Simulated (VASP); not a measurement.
# Be (R-3m) in VASP: relaxation of cell and atoms with PBEsol

Aim: the relaxation of cell and atoms of Be with PBEsol.

All numbers are computed with VASP 6.6.1; they aren't measurements. Logs are shortened: lines on timing, memory, paths and dates and some standing lists are left out, and cuts for length are marked.

## (1) The cell of the first run

It takes space group R-3m (No. 166, trigonal). Conventional cell: a = 2.744 Å, b = 2.744 Å, c = 7.633 Å, α = 90.00°, β = 90.00°, γ = 120.00°. Be (site symmetry 3m) has 6 Be at 1.84 to 2.26 Å within 2.4 Å.

## (2) Relaxation of cell and atoms, PBEsol

File INCAR:

```
PREC     = Accurate       # precision mode
ENCUT    = 600            # plane-wave cutoff, eV
EDIFF    = 1E-7           # SCF threshold, eV
ISMEAR   = 0              # smearing method
SIGMA    = 0.1            # smearing width, eV
LREAL    = F              # projectors in reciprocal space
LASPH    = T              # aspherical terms in the spheres
NELM     = 120            # most SCF steps
ALGO     = Normal         # electronic algorithm
ISIF     = 3              # what is computed and relaxed
LWAVE    = F              # write WAVECAR
LCHARG   = F              # write CHGCAR
GGA      = PS             # functional
IBRION   = 2              # ionic algorithm
NSW      = 90             # ionic steps
EDIFFG   = -0.04          # ionic threshold
GGA_COMPAT= F            
NELMIN   = 4
```

File KPOINTS:

```
Automatic mesh
0
Gamma
  9 9 9
```

File POSCAR:

```
Be
1.0
    1.3721154933      0.7921912494      2.5444236752
   -1.3721154933      0.7921912494      2.5444236752
    0.0000000000     -1.5843824988      2.5444236752
Be
2
Direct
    0.2275400000      0.2275400000      0.2275400000
    0.7724600000      0.7724600000      0.7724600000
```

Potentials or basis: VASP PAW PBE potentials, release 64 (Be).

Run with:

```
cat potpaw_PBE.64/Be/POTCAR > POTCAR
mpirun -np 1 vasp_std > vasp.out
```

OUTCAR:

```text
PREC = Accurate
   ENCUT = 600
   EDIFF = 1E-7
   ISMEAR = 0
   LREAL = F
   LASPH = T
   NELM = 120
   ISIF = 3
   GGA = PS
   IBRION = 2
   NSW = 90
   EDIFFG = -0.04
   NELMIN = 4

 ion  position               nearest neighbor table
   1  0.228  0.228  0.228-   2 1.84   2 1.84   2 1.84   2 2.26   2 2.26   2 2.26
   2  0.772  0.772  0.772-   1 1.84   1 1.84   1 1.84   1 2.26   1 2.26   1 2.26

  LATTYP: Found a trigonal (rhomboedric) cell.
 ALAT       =     2.9973921568
 COS(alpha) =     0.5808936906

  Lattice vectors:

 A1 = (   1.3721154933,   0.7921912494,   2.5444236752)
 A2 = (  -1.3721154933,   0.7921912494,   2.5444236752)
 A3 = (   0.0000000000,  -1.5843824988,   2.5444236752)

Analysis of symmetry for initial positions (statically):
=====================================================================
 Subroutine PRICEL returns:
 Original cell was already a primitive cell.

 Routine SETGRP: Setting up the symmetry group for a
 trigonal (rhombohedral) supercell.

 Subroutine GETGRP returns: Found 12 space group operations
 (whereof 12 operations were pure point group operations)
 out of a pool of 12 trial point group operations.

The static configuration has the point symmetry D_3d.

Analysis of symmetry for dynamics (positions and initial velocities):
=====================================================================
 Subroutine PRICEL returns:
 Original cell was already a primitive cell.

 Routine SETGRP: Setting up the symmetry group for a
 trigonal (rhombohedral) supercell.

 Subroutine GETGRP returns: Found 12 space group operations
 (whereof 12 operations were pure point group operations)
 out of a pool of 12 trial point group operations.

The dynamic configuration has the point symmetry D_3d.

 Subroutine INISYM returns: Found 12 space group operations
 (whereof 12 operations are pure point group operations),
 and found     1 'primitive' translations

----------------------------------------------------------------------------------------

                                     Primitive cell

  volume of cell :      16.5944

  direct lattice vectors                    reciprocal lattice vectors
     1.372115493  0.792191249  2.544423675     0.364400812  0.210386907  0.131005436
    -1.372115493  0.792191249  2.544423675    -0.364400812  0.210386907  0.131005436
     0.000000000 -1.584382499  2.544423675     0.000000000 -0.420773814  0.131005436

  length of vectors
     2.997392157  2.997392157  2.997392157     0.440696071  0.440696071  0.440696071

  position of ions in fractional coordinates (direct lattice)
     0.227540000  0.227540000  0.227540000
     0.772460000  0.772460000  0.772460000

  ion indices of the primitive-cell ions
   primitive index   ion index
                 1           1
                 2           2

----------------------------------------------------------------------------------------

 KPOINTS: Automatic mesh

Automatic generation of k-mesh.
 Grid dimensions read from file:
 generate k-points for:    9    9    9

 Generating k-lattice:

  Cartesian coordinates                     Fractional coordinates (reciprocal lattice)
     0.040488979  0.023376323  0.014556160     0.111111111  0.000000000 -0.000000000
    -0.040488979  0.023376323  0.014556160     0.000000000  0.111111111 -0.000000000
     0.000000000 -0.046752646  0.014556160    -0.000000000 -0.000000000  0.111111111

  Length of vectors
     0.048966230  0.048966230  0.048966230

  Shift w.r.t. Gamma in fractional coordinates (k-lattice)
     0.000000000  0.000000000  0.000000000

 Subroutine IBZKPT returns following result:
 ===========================================

 Found     85 irreducible k-points:

 Following reciprocal coordinates:
            Coordinates               Weight
  0.000000  0.000000  0.000000      1.000000
  0.111111 -0.000000  0.000000      6.000000
  0.222222 -0.000000  0.000000      6.000000
  0.333333 -0.000000  0.000000      6.000000
  0.444444 -0.000000  0.000000      6.000000
  0.111111  0.111111  0.000000      6.000000
[... 16 lines left out ...]
 -0.333333  0.333333  0.000000      6.000000
  0.444444  0.444444  0.000000      6.000000
 [... further k-points ...]
   k-points           NKPTS =     85   k-points in BZ     NKDIM =     85   number of bands    NBANDS=      6
   number of dos      NEDOS =    301   number of ions     NIONS =      2
   total plane-waves  NPLWV =  13824
   dimension x,y,z NGX =    24 NGY =   24 NGZ =   24
   dimension x,y,z NGXF=    48 NGYF=   48 NGZF=   48
   ions per type =               2
   NGX,Y,Z   is equivalent  to a cutoff of  13.31, 13.31, 13.31 a.u.
   NGXF,Y,Z  is equivalent  to a cutoff of  26.62, 26.62, 26.62 a.u.
 SYSTEM =  unknown system
   PREC   = accura    normal or accurate (medium, high low for compatibility)
   ISTART =      0    job   : 0-new  1-cont  2-samecut
   ICHARG =      2    charge: 1-file 2-atom 10-const
   ISPIN  =      1    spin polarized calculation?
   LNONCOLLINEAR =      F non collinear calculations
   LSORBIT =      F    spin-orbit coupling
   LASPH  =      T    aspherical Exc in radial PAW
   ENCUT  =  600.0 eV  44.10 Ry    6.64 a.u.   5.99  5.99  5.99*2*pi/ulx,y,z
   NELM   =    120;   NELMIN=  4; NELMDL= -5     # of ELM steps
   EDIFF  = 0.1E-06   stopping-criterion for ELM
   LREAL  =      F    real-space projection
   EDIFFG = -.4E-01   stopping-criterion for IOM
   NSW    =     90    number of steps for IOM
   IBRION =      2    ionic relax: 0-MD 1-quasi-New 2-CG
   NFREE  =      1    steps in history (QN), initial steepest desc. (CG)
   ISIF   =      3    stress and relaxation
   ISYM   =      2    0-nonsym 1-usesym 2-fastsym
   POTIM  = 0.5000    time-step for ionic-motion
   TEBEG  =    0.0;   TEEND  =   0.0 temperature during run
   PSTRESS=    0.0 pullay stress
   NELECT =       4.0000    total number of electrons
   NUPDOWN=      -1.0000    fix difference up-down
   EMIN   =  10.00;   EMAX   =-10.00  energy-range for DOS
   EFERMI =   0.00;   METHOD = LEGACY
   ISMEAR =     0;   SIGMA  =   0.10  broadening in eV -4-tet -1-fermi 0-gaus
   EFERMI_NEDOS =   21; number of points for ismear=-14 and -15
   IALGO  =     38    algorithm
   IMIX   =      4    mixing-type and parameters
     AMIX     =   0.40;   BMIX     =  1.00
     AMIX_MAG =   1.60;   BMIX_MAG =  1.00
  volume/ion in A,a.u.               =       8.30        55.99
  Fermi-wavevector in a.u.,A,eV,Ry     =   1.018844  1.925336 14.123434  1.038043
  Thomas-Fermi vector in A             =   2.152324
   LORBIT       =      0    0 simple, 1 ext, 2 COOP (PROOUT), +10 PAW based schemes
   GGA     = PS    functional components
   LHFCALC =     F    Hartree Fock is set to
   AEXX    =    0.0000 exact exchange contribution
   IVDW    =     0    specifies the selected vdW correction
   LEPSILON=     F    determine dielectric tensor
   LRPA    =     F    only Hartree local field effects (RPA)
 conjugate gradient relaxation of ions
 non-spin polarized calculation
 Gauss-broadening in eV      SIGMA  =   0.10
  energy-cutoff  :      600.00
  volume of cell :       16.59
 maximum number of plane-waves:       575
   NGX = 11   NGY = 11   NGZ = 11

--------------------------------------- Ionic step        1  -------------------------------------------

 number of electron       4.0000000 magnetization

 Free energy of the ion-electron system (eV)
  ---------------------------------------------------
  ext. energy  EPLUGINS =         0.00000000
  ---------------------------------------------------
  free energy    TOTEN  =        -5.20217123 eV

  energy without entropy =       -5.19774017  energy(sigma->0) =       -5.19995570

------------------------ aborting loop because EDIFF is reached ----------------------------------------

  FORCE on cell =-STRESS in cart. coord.  units (eV):
  Direction    XX          YY          ZZ          XY          YZ          ZX
  --------------------------------------------------------------------------------------
  -------------------------------------------------------------------------------------
  Total        2.7241171      2.7241171      3.9209935      0.0000000      0.0000000     -0.0000000
  in kB      263.0116402    263.0116401    378.5692360      0.0000000      0.0000000     -0.0000000
  external PRESSURE =     301.5308388 kB  Pullay stress =       0.0000000 kB
[... 89 lines left out ...]
  FREE ENERGIE OF THE ION-ELECTRON SYSTEM (eV)
  ---------------------------------------------------
  free  energy   TOTEN  =        -6.1169267534 eV

  energy  without entropy=       -6.1119440256  energy(sigma->0) =       -6.11443539

 E-fermi :   4.8912     XC(G=0):  -9.8559

 val. band max:        4.8632961857   @ k =  -0.4444   0.3333   0.0000
 cond. band min:       5.0152893779   @ k =   0.0000   0.0000   0.0000
 fundamental gap:      0.1519931922
 Fermi energy:         4.8911796255

 k-point     1 :       0.0000    0.0000    0.0000
  band No.  band energies     occupation
      1      -4.8455      2.00000
      2       5.0153      0.07923
      3      11.2636      0.00000
      4      13.9856      0.00000
      5      13.9856      0.00000
      6      19.1581      0.00000
[... 199 lines left out ...]
 k-point    24 :       0.4444    0.4444    0.0000
  band No.  band energies     occupation
      1      -0.0180      2.00000
      2       3.8268      2.00000
      3       4.4396      2.00000
      4       9.1188      0.00000
      5       9.6103      0.00000
      6      15.6373      0.00000

 [... further k-points ...]

[... ionic steps 4 to 14 ...]

--------------------------------------- Ionic step       15  -------------------------------------------

 number of electron       4.0000000 magnetization

------------------------ aborting loop because EDIFF is reached ----------------------------------------
[... 67 lines left out ...]
--------------------------------------- Ionic step       17  -------------------------------------------

 number of electron       4.0000000 magnetization

 Free energy of the ion-electron system (eV)
  ---------------------------------------------------
  ext. energy  EPLUGINS =         0.00000000
  ---------------------------------------------------
  free energy    TOTEN  =        -7.84845333 eV

  energy without entropy =       -7.84714452  energy(sigma->0) =       -7.84779893

 E-fermi :   7.7222     XC(G=0): -10.6461

 val. band max:        7.7066741606   @ k =  -0.4444   0.4444   0.0000
 cond. band min:       7.7507930033   @ k =   0.0000   0.0000   0.0000
 fundamental gap:      0.0441188427
 Fermi energy:         7.7221740941

 k-point     1 :       0.0000    0.0000    0.0000
  band No.  band energies     occupation
      1      -4.3031      2.00000
      2       2.3161      2.00000
      3       7.7508      0.68567
      4      24.0662      0.00000
      5      24.0662      0.00000
      6      27.2866      0.00000
[... 199 lines left out ...]
 k-point    24 :       0.4444    0.4444    0.0000
  band No.  band energies     occupation
      1       1.6781      2.00000
      2       4.7454      2.00000
      3       8.4191      0.00000
      4      11.7427      0.00000
      5      16.5580      0.00000
      6      17.1897      0.00000

 [... further k-points ...]
[... 5 lines left out ...]
  --------------------------------------------------------------------------------------
  -------------------------------------------------------------------------------------
  Total       -0.0120938     -0.0120938      0.0462169     -0.0000000      0.0000000      0.0000000
  in kB       -1.2382730     -1.2382730      4.7321059     -0.0000000      0.0000000      0.0000000
  external PRESSURE =       0.7518533 kB  Pullay stress =       0.0000000 kB
[... 17 lines left out ...]
  FREE ENERGIE OF THE ION-ELECTRON SYSTEM (eV)
  ---------------------------------------------------
  free  energy   TOTEN  =        -7.8484533343 eV

  energy  without entropy=       -7.8471445180  energy(sigma->0) =       -7.84779893

 reached required accuracy - stopping structural energy minimisation
```

Wall time 67 s (1 thread of Intel Xeon (Emerald Rapids), shared host); peak memory 0.14 GiB.

What came out:

```
Free energy                           : -7.8485 eV
Relaxed volume                        : 7.82 Å³/atom
Relaxed cell                          : a = 3.847 Å, b = 3.847 Å, c = 3.847 Å, α = 33.74°, β = 33.74°, γ = 33.74°
Space group after relaxing (to 0.1 Å) : Fm-3m (No. 225)
Energy gained by relaxing             : 1323.1 meV/atom
Ionic steps                           : 17
Pressure after relaxing               : 0.1 GPa
Largest force after relaxing          : 0.005 eV/Å
Band gap on the k mesh                : zero (bands 2 and 3 overlap by 0.09 eV)
```

Forces on the atoms (eV/Å):
```
Be   0.000  0.000 -0.005
Be   0.000  0.000  0.005
```

The path:
```tsv
step	energy change (eV)	largest force (eV/Å)	pressure (GPa)	volume (Å³)
1	0.0000	3.8477	30.15	16.59
2	-0.9098	0.2328	-2.94	20.63
3	-0.9148	0.0347	-1.86	20.32
4	-1.0676	0.1975	-3.59	20.25
5	-1.4071	0.5045	-7.08	19.97
6	-2.1952	1.0361	-12.43	18.94
7	-1.8540	0.8923	27.52	15.38
8	-2.4186	1.0639	-7.90	17.67
9	-2.4146	1.0791	-9.95	17.96
10	-2.4897	0.7189	-3.39	16.77
11	-2.4902	0.7452	-4.13	16.86
12	-2.5652	0.6156	-4.00	16.46
13	-2.6237	0.2737	3.93	15.23
14	-2.6414	0.2520	-0.52	15.73
15	-2.6445	0.1436	0.47	15.61
16	-2.6446	0.1115	0.75	15.57
17	-2.6463	0.0047	0.08	15.65
```

Final structure:
```
Be
1.0
     1.11643    0.64457    3.62413
    -1.11643    0.64457    3.62413
     0.00000   -1.28914    3.62413
Be
2
Direct
  0.25003 0.25003 0.25003
  0.74997 0.74997 0.74997
```

Levels at points of the mesh, in eV from the Fermi level:
| k point | band 1 | band 2 | band 3 | band 4 | band 5 | band 6 |
| --- | --- | --- | --- | --- | --- | --- |
| (0.00, 0.00, 0.00) | -12.03 | -5.41 | 0.03 | 16.34 | 16.34 | 19.56 |

Caveat: a cell axis changed by over 15 % at a fixed basis, so the end point is rough; the PAW data sets were made with another functional, which shifts forces and pressure a little.

The gap in the log of VASP goes by the Fermi energy; the results here count the filled bands.